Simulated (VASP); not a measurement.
# InP in VASP: notebook

Runs on InP. Level: PBE+D3(BJ). Tasks: single point.

Everything below comes from runs of VASP 6.6.1. Logs are shortened: lines on timing, memory, paths and dates and some standing lists are left out, and cuts for length are marked.

## 1. The cell of the first run

The cell holds a slab with vacuum, 4 atoms: a = 4.202 Å, b = 4.202 Å, c = 18.508 Å, α = 90.00°, β = 90.00°, γ = 120.00°.

## 2. Single point, PBE+D3(BJ)

The input, INCAR:

```
SYSTEM = InP
ALGO = Normal ; DIPOL = 0.5 0.5 0.380
EDIFF = 1E-6 ; ENCUT = 400
GGA = PE ; GGA_COMPAT = .False.
IDIPOL = 3 ; ISIF = 2
ISMEAR = 0 ; IVDW = 12
LASPH = .True. ; LCHARG = .False.
LDIPOL = .True. ; LREAL = .False.
LWAVE = .False. ; NBANDS = 26
NELM = 120 ; NELMDL = -8
PREC = Accurate ; SIGMA = 0.05
```

The input, KPOINTS:

```
k-points
0
Gamma
  9 9 1
  0 0 0
```

The input, POSCAR:

```
InP
1.0
    4.2024829624      0.0000000000      0.0000000000
   -2.1012414812      3.6394570044      0.0000000000
    0.0000000000      0.0000000000     18.5080511422
In P
2 2
Direct
    0.3333333333      0.6666666667      0.2703702044
    0.0000000000      1.0000000000      0.5169669712
    0.6666666667      0.3333333333      0.2431374306
    0.3333333333      0.6666666667      0.4897341974
```

Potentials or basis: VASP PAW PBE potentials, release 64 (In_d, P).

Launch:

```console
$ cat potpaw_PBE.64/In_d/POTCAR potpaw_PBE.64/P/POTCAR > POTCAR
$ mpirun -np 1 vasp_std > vasp.out
```

OUTCAR:

```text
SYSTEM = InP
   EDIFF = 1E-6
   ENCUT = 400
   GGA = PE
   ISIF = 2
   ISMEAR = 0
   IVDW = 12
   LASPH = .True.
   LREAL = .False.
   NELM = 120
   NELMDL = -8
   PREC = Accurate
 IVDW          = 12

 ion  position               nearest neighbor table
   1  0.333  0.667  0.270-   3 2.48   3 2.48   3 2.48
   2  0.000  0.000  0.517-   4 2.48   4 2.48   4 2.48
   3  0.667  0.333  0.243-   1 2.48   1 2.48   1 2.48
   4  0.333  0.667  0.490-   2 2.48   2 2.48   2 2.48

  LATTYP: Found a hexagonal cell.
 ALAT       =     4.2024829624
 C/A-ratio  =     4.4040752355

  Lattice vectors:

 A1 = (   4.2024829624,   0.0000000000,   0.0000000000)
 A2 = (  -2.1012414812,   3.6394570044,   0.0000000000)
 A3 = (   0.0000000000,   0.0000000000,  18.5080511422)

Analysis of symmetry for initial positions (statically):
=====================================================================
 Subroutine PRICEL returns:
 Original cell was already a primitive cell.

 Routine SETGRP: Setting up the symmetry group for a
 hexagonal supercell.

 Subroutine GETGRP returns: Found  6 space group operations
 (whereof  6 operations were pure point group operations)
 out of a pool of 24 trial point group operations.

The static configuration has the point symmetry C_3v.

Analysis of symmetry for dynamics (positions and initial velocities):
=====================================================================
 Subroutine PRICEL returns:
 Original cell was already a primitive cell.

 Routine SETGRP: Setting up the symmetry group for a
 hexagonal supercell.

 Subroutine GETGRP returns: Found  6 space group operations
 (whereof  6 operations were pure point group operations)
 out of a pool of 24 trial point group operations.

The dynamic configuration has the point symmetry C_3v.

 Subroutine INISYM returns: Found  6 space group operations
 (whereof  6 operations are pure point group operations),
 and found     1 'primitive' translations

----------------------------------------------------------------------------------------

                                     Primitive cell

  volume of cell :     283.0761

  direct lattice vectors                    reciprocal lattice vectors
     4.202482962  0.000000000  0.000000000     0.237954564  0.137383131  0.000000000
    -2.101241481  3.639457004  0.000000000     0.000000000  0.274766263  0.000000000
     0.000000000  0.000000000 18.508051142     0.000000000  0.000000000  0.054030540

  length of vectors
     4.202482962  4.202482962 18.508051142     0.274766263  0.274766263  0.054030540

  position of ions in fractional coordinates (direct lattice)
     0.333333333  0.666666667  0.270370204
     0.000000000  0.000000000  0.516966971
     0.666666667  0.333333333  0.243137431
     0.333333333  0.666666667  0.489734197

  ion indices of the primitive-cell ions
   primitive index   ion index
                 1           1
                 2           2
                 3           3
                 4           4

----------------------------------------------------------------------------------------

 KPOINTS: k-points

Automatic generation of k-mesh.
 Grid dimensions read from file:
 generate k-points for:    9    9    1

 Generating k-lattice:

  Cartesian coordinates                     Fractional coordinates (reciprocal lattice)
     0.026439396  0.015264792  0.000000000     0.111111111  0.000000000  0.000000000
     0.000000000  0.030529585  0.000000000     0.000000000  0.111111111  0.000000000
     0.000000000  0.000000000  0.054030540     0.000000000  0.000000000  1.000000000

  Length of vectors
     0.030529585  0.030529585  0.054030540

  Shift w.r.t. Gamma in fractional coordinates (k-lattice)
     0.000000000  0.000000000  0.000000000

 Subroutine IBZKPT returns following result:
 ===========================================

 Found     12 irreducible k-points:

 Following reciprocal coordinates:
            Coordinates               Weight
  0.000000  0.000000  0.000000      1.000000
  0.111111  0.000000  0.000000      6.000000
  0.222222  0.000000  0.000000      6.000000
  0.333333  0.000000  0.000000      6.000000
  0.444444  0.000000  0.000000      6.000000
  0.111111  0.111111  0.000000      6.000000
  0.222222  0.111111  0.000000     12.000000
  0.333333  0.111111  0.000000     12.000000
  0.444444  0.111111  0.000000      6.000000
  0.222222  0.222222  0.000000      6.000000
  0.333333  0.222222  0.000000     12.000000
  0.333333  0.333333  0.000000      2.000000
   k-points           NKPTS =     12   k-points in BZ     NKDIM =     12   number of bands    NBANDS=     26
   number of dos      NEDOS =    301   number of ions     NIONS =      4
   total plane-waves  NPLWV =  98784
   dimension x,y,z NGX =    28 NGY =   28 NGZ =  126
   dimension x,y,z NGXF=    56 NGYF=   56 NGZF=  252
   ions per type =               2   2
   NGX,Y,Z   is equivalent  to a cutoff of  11.08, 11.08, 11.32 a.u.
   NGXF,Y,Z  is equivalent  to a cutoff of  22.15, 22.15, 22.64 a.u.
 SYSTEM =  InP
   PREC   = accura    normal or accurate (medium, high low for compatibility)
   ISTART =      0    job   : 0-new  1-cont  2-samecut
   ICHARG =      2    charge: 1-file 2-atom 10-const
   ISPIN  =      1    spin polarized calculation?
   LNONCOLLINEAR =      F non collinear calculations
   LSORBIT =      F    spin-orbit coupling
   LASPH  =      T    aspherical Exc in radial PAW
   ENCUT  =  400.0 eV  29.40 Ry    5.42 a.u.   6.85  6.85 30.18*2*pi/ulx,y,z
   NELM   =    120;   NELMIN=  2; NELMDL= -8     # of ELM steps
   EDIFF  = 0.1E-05   stopping-criterion for ELM
   LREAL  =      F    real-space projection
   EDIFFG = 0.1E-04   stopping-criterion for IOM
   NSW    =      0    number of steps for IOM
   IBRION =     -1    ionic relax: 0-MD 1-quasi-New 2-CG
   NFREE  =      0    steps in history (QN), initial steepest desc. (CG)
   ISIF   =      2    stress and relaxation
   ISYM   =      2    0-nonsym 1-usesym 2-fastsym
   POTIM  = 0.5000    time-step for ionic-motion
   TEBEG  =    0.0;   TEEND  =   0.0 temperature during run
   PSTRESS=    0.0 pullay stress
   NELECT =      36.0000    total number of electrons
   NUPDOWN=      -1.0000    fix difference up-down
   EMIN   =  10.00;   EMAX   =-10.00  energy-range for DOS
   EFERMI =   0.00;   METHOD = LEGACY
   ISMEAR =     0;   SIGMA  =   0.05  broadening in eV -4-tet -1-fermi 0-gaus
   EFERMI_NEDOS =   21; number of points for ismear=-14 and -15
   IALGO  =     38    algorithm
   IMIX   =      4    mixing-type and parameters
     AMIX     =   0.40;   BMIX     =  1.00
     AMIX_MAG =   1.60;   BMIX_MAG =  1.00
  volume/ion in A,a.u.               =      70.77       477.57
  Fermi-wavevector in a.u.,A,eV,Ry     =   0.823268  1.555751  9.221624  0.677770
  Thomas-Fermi vector in A             =   1.934749
   LORBIT       =      0    0 simple, 1 ext, 2 COOP (PROOUT), +10 PAW based schemes
   GGA     = PE    functional components
   LHFCALC =     F    Hartree Fock is set to
   AEXX    =    0.0000 exact exchange contribution
   IVDW    =    12    specifies the selected vdW correction
   LEPSILON=     F    determine dielectric tensor
   LRPA    =     F    only Hartree local field effects (RPA)
 non-spin polarized calculation
 Gauss-broadening in eV      SIGMA  =   0.05
  energy-cutoff  :      400.00
  volume of cell :      283.08
 maximum number of plane-waves:      5169
 NGX is ok and might be reduce to    28
   NGX = 13   NGY = 13   NGZ = 61

 number of electron      35.9999990 magnetization

 dipolmoment           0.000000      0.000000     -0.181921 electrons x Angstroem

 Free energy of the ion-electron system (eV)
  ---------------------------------------------------
  ext. energy  EPLUGINS =         0.00000000
  ---------------------------------------------------
  free energy    TOTEN  =       -15.14635121 eV

  energy without entropy =      -15.14593197  energy(sigma->0) =      -15.14614159

 E-fermi :  -1.0275     XC(G=0):  -4.2278

 val. band max:       -1.0802423519   @ k =   0.3333   0.3333   0.0000
 cond. band min:      -0.9886295308   @ k =   0.0000   0.0000   0.0000
 fundamental gap:      0.0916128211
 Fermi energy:        -1.0275025333

 k-point     1 :       0.0000    0.0000    0.0000
  band No.  band energies     occupation
      1     -16.2718      2.00000
      2     -16.1322      2.00000
      3     -16.1321      2.00000
      4     -16.0328      2.00000
      5     -16.0328      2.00000
      6     -15.1380      2.00000
[... 18 lines left out ...]
     25       3.3253      0.00000
     26       3.9296      0.00000

 k-point     2 :       0.1111    0.0000    0.0000
  band No.  band energies     occupation
      1     -16.2671      2.00000
      2     -16.1359      2.00000
      3     -16.1260      2.00000
      4     -16.0353      2.00000
      5     -16.0302      2.00000
      6     -15.1337      2.00000
[... 18 lines left out ...]
     25       3.3053      0.00000
     26       3.8043      0.00000

 k-point     3 :       0.2222    0.0000    0.0000
  band No.  band energies     occupation
      1     -16.2602      2.00000
      2     -16.1411      2.00000
      3     -16.1127      2.00000
      4     -16.0415      2.00000
      5     -16.0212      2.00000
      6     -15.1281      2.00000
[... 224 lines left out ...]
 k-point    11 :       0.3333    0.2222    0.0000
  band No.  band energies     occupation
      1     -16.2468      2.00000
      2     -16.1413      2.00000
      3     -16.1017      2.00000
      4     -16.0467      2.00000
      5     -16.0039      2.00000
      6     -15.1177      2.00000
[... 18 lines left out ...]
     25       4.6891      0.00000
     26       5.1013      0.00000

 k-point    12 :       0.3333    0.3333    0.0000
  band No.  band energies     occupation
      1     -16.2398      2.00000
      2     -16.1427      2.00000
      3     -16.1033      2.00000
      4     -16.0445      2.00000
      5     -16.0077      2.00000
      6     -15.1109      2.00000
[... 18 lines left out ...]
     25       4.7169      0.00000
     26       4.9819      0.00000

------------------------ aborting loop because EDIFF is reached ----------------------------------------

 vacuum level on the upper side and lower side of the slab       (xc-potential included)        -1.051         0.958

 Edisp (eV)   -0.67781

 E8    (eV) :    -0.3087

  FORCE on cell =-STRESS in cart. coord.  units (eV):
  Direction    XX          YY          ZZ          XY          YZ          ZX
  --------------------------------------------------------------------------------------
  -------------------------------------------------------------------------------------
  Total      -0.04436    -0.04436    -0.86828     0.00000     0.00000     0.00000
  in kB      -0.25106    -0.25106    -4.91434     0.00000     0.00000     0.00000
  external pressure =       -1.81 kB  Pullay stress =        0.00 kB

 VOLUME and BASIS-vectors are now :
 -----------------------------------------------------------------------------
  energy-cutoff  :      400.00
  volume of cell :      283.08
      direct lattice vectors                 reciprocal lattice vectors
     4.202482962  0.000000000  0.000000000     0.237954564  0.137383131  0.000000000
    -2.101241481  3.639457004  0.000000000     0.000000000  0.274766263  0.000000000
     0.000000000  0.000000000 18.508051142     0.000000000  0.000000000  0.054030540

 POSITION                                       TOTAL-FORCE (eV/Angst)
 -----------------------------------------------------------------------------------
     -0.00000      2.42630      5.00403         0.000000     -0.000000      0.172378
      0.00000      0.00000      9.56805         0.000000      0.000000     -0.068327
      2.10124      1.21315      4.50000        -0.000000      0.000000      0.021468
     -0.00000      2.42630      9.06403         0.000000      0.000000     -0.125519
 -----------------------------------------------------------------------------------
    total drift:                                0.000001     -0.000002      0.000575

  FREE ENERGIE OF THE ION-ELECTRON SYSTEM (eV)
  ---------------------------------------------------
  free  energy   TOTEN  =       -15.8241659174 eV

  energy  without entropy=      -15.8237466785  energy(sigma->0) =      -15.82395630

 vacuum level on the upper side and lower side of the slab         2.440         4.591
```

Wall time 2.3 min (1 thread of Intel Xeon 6975P-C, shared host); peak memory 0.32 GiB.

Results:

| Quantity | Value |
| --- | --- |
| Free energy | -15.8242 eV |
| Largest force | 0.172 eV/Å |
| Band gap on the k mesh | 0.09 eV, indirect (least direct gap 0.24 eV) |
| Dispersion energy per atom | -0.169 eV |

Forces in eV/Å, atoms in the order of the input:
```
In   0.000  0.000  0.172
In   0.000  0.000 -0.068
P    0.000  0.000  0.021
P    0.000  0.000 -0.126
```

Caveat: spin-orbit coupling is left out, which moves the levels of the heavy elements.

(Continued in part 2 of 2.)
